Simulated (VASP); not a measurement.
The system is SnO2.

```
Sn O
1.0
     0.00000    2.57415    2.57415
     2.57415    0.00000    2.57415
     2.57415    2.57415    0.00000
Sn O
1 2
Direct
  0.00000 0.00000 0.00000
  0.75000 0.75000 0.75000
  0.25000 0.25000 0.25000
```

| Property | Result |
| --- | --- |
| Program | VASP 6.6.1 |
| Task | relaxation of cell and atoms |
| Functional | RPBE |
| Dispersion | D4 |
| Potentials or basis | VASP PAW PBE potentials, release 64 (Sn_d, O) |
| Cutoff | 600 eV |
| k mesh | 9 × 9 × 9 |
| Occupations | fermi-dirac, width 0.05 eV |
| Spin | no spin polarisation |

At the start: pressure -3.5 GPa; volume 11.37 Å³/atom.

Task: How do energy, volume and symmetry change on relaxing?

Result: Over 3 steps the energy falls by 2.5 meV/atom and the volume is 11.15 Å³/atom (-1.9 %); space group Fm-3m (No. 225, to 0.05 Å).

Step by step:
| step | energy change (eV) | largest force (eV/Å) | pressure (GPa) | volume (Å³) |
| --- | --- | --- | --- | --- |
| 1 | 0.0000 | 0.0000 | -3.51 | 34.11 |
| 2 | -0.0019 | 0.0000 | 3.29 | 32.90 |
| 3 | -0.0075 | 0.0000 | 0.00 | 33.45 |

Final structure:
```xyz
3
Lattice="0.0000 2.5574 2.5574 2.5574 0.0000 2.5574 2.5574 2.5574 0.0000" Properties=species:S:1:pos:R:3 pbc="T T T"
Sn    0.0000    0.0000    0.0000
O     3.8361    3.8361    3.8361
O     1.2787    1.2787    1.2787
```

Caveat: the PAW data sets were made with another functional, which shifts forces and pressure a little; pairwise dispersion overbinds metals, which lowers pressure and volume.

Run time: the RPBE+D4 cell relaxation behind this (3 atoms in its input) took 51 s (wall time) on one MPI rank of Intel Xeon Platinum 8375C (Ice Lake). Launch command: `mpirun -np 1 vasp_std > vasp.out`. The host was shared with other jobs, which can slow a run.
